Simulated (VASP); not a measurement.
A run of VASP 6.6.1 is set up as follows.

POSCAR

```
Ir
1.0
    2.6351739606      0.0000000000      0.0000000000
   -1.3175869803      2.2821275933      0.0000000000
    0.0000000000      0.0000000000      2.5832669021
Ir
1
Direct
    0.0000000000      0.0000000000      0.0000000000
```

File INCAR.step1:

```
PREC = Accurate ; ENCUT = 520
ISMEAR = 0 ; SIGMA = 0.1
LREAL = F ; LASPH = T
NELM = 60 ; NBANDS = 10
GGA = PE ; ALGO = Normal
EDIFF = 1E-4 ; LWAVE = T
LCHARG = F
```

INCAR.step2

```
PREC = Accurate ; ENCUT = 520
EDIFF = 1E-6 ; ISMEAR = 0
SIGMA = 0.1 ; LREAL = F
LASPH = T ; NELM = 60
ALGO = Normal ; ISIF = 2
LWAVE = F ; LCHARG = F
METAGGA = R2SCAN ; LMIXTAU = T
NBANDS = 10 ; ISTART = 1
```

KPOINTS

```
Automatic mesh
0
Gamma
  9 9 8
```

Potentials or basis: VASP PAW PBE potentials, release 64 (Ir).

Run with:

```console
$ cat potpaw_PBE.64/Ir/POTCAR > POTCAR
$ cp INCAR.step1 INCAR
$ mpirun -np 1 vasp_std > vasp.out
$ cp INCAR.step2 INCAR
$ mpirun -np 1 vasp_std > vasp.out
```

Task: Estimate the band gap on the k mesh.

Result: Zero (an odd number of electrons rules out a gap without spin polarisation).

Task: Predict the pressure.

Result: 1.9 GPa.

Stress tensor (GPa, compression positive):
```
1.97 0.00 0.00
0.00 1.97 0.00
0.00 0.00 1.76
```

Caveat: the PAW data sets were made with another functional, which shifts forces and pressure a little; spin-orbit coupling is left out, which moves the levels of the heavy elements.

Timing: the r2SCAN single point behind this took 29 s of wall time on one MPI rank of AMD EPYC 7R13. The host was shared with other jobs, which can slow a run.
